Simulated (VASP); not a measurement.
Wanted: the native input for a VASP 6.6.1 run.

| Item | Value |
| --- | --- |
| Task | single point |
| Functional | PBE |
| Potentials or basis | VASP PAW PBE potentials, release 64 (Sn_d, Ge_d, Se) |
| Cutoff | 520 eV |
| k mesh | 10 × 10 × 4 |
| Occupations | gaussian, width 0.1 eV |
| Spin | no spin polarisation |
| Dipole correction | no |
| Further INCAR settings | ALGO = Normal; EDIFF = 1e-06; NBANDS = 50 |

The structure of Sn3GeSe4 lies in POSCAR:

```
Sn3GeSe4
1.0
    4.2245611994      0.0000000000      0.0000000000
    0.0000000000      4.2245611994      0.0000000000
    0.0000000000      0.0000000000     11.9392500921
Sn Ge Se
3 1 4
Direct
    0.0000000000      0.0000000000      0.0000000000
    0.5000000000      0.5000000000      0.7453428432
    0.5000000000      0.5000000000      0.2546571568
    0.0000000000      0.0000000000      0.5000000000
    0.0000000000      0.0000000000      0.7403797627
    0.5000000000      0.5000000000      0.5000000000
    0.0000000000      0.0000000000      0.2596202373
    0.5000000000      0.5000000000      0.0000000000
```

These files were run (other wordings do the same):

INCAR

```
PREC     = Accurate       # precision mode
ENCUT    = 520            # plane-wave cutoff, eV
EDIFF    = 1E-6           # SCF threshold, eV
ISMEAR   = 0              # smearing method
SIGMA    = 0.1            # smearing width, eV
LREAL    = F              # projectors in reciprocal space
LASPH    = T              # aspherical terms in the spheres
NELM     = 100            # most SCF steps
ALGO     = Normal         # electronic algorithm
ISIF     = 2              # what is computed and relaxed
LWAVE    = F              # write WAVECAR
LCHARG   = T              # write CHGCAR
GGA      = PE             # functional
LELF     = T              # ELF
LVHAR    = T            
NBANDS   = 50             # bands
```

KPOINTS

```
Automatic mesh
0
Gamma
  10 10 4
```

Potentials or basis: VASP PAW PBE potentials, release 64 (Sn_d, Ge_d, Se).

Launch:

```sh
$ cat potpaw_PBE.64/Sn_d/POTCAR potpaw_PBE.64/Ge_d/POTCAR potpaw_PBE.64/Se/POTCAR > POTCAR
$ mpirun -np 1 vasp_std > vasp.out
```

Results of the run:

```
Pressure               : 0.0 GPa
Largest force          : 0.004 eV/Å
Band gap on the k mesh : 0.03 eV (least direct gap 0.08 eV)
```

Caveat: spin-orbit coupling is left out, which moves the levels of the heavy elements.

It took 13 min on 1 thread of Intel Xeon 8481C, with other jobs on the host, peak memory 0.68 GiB.
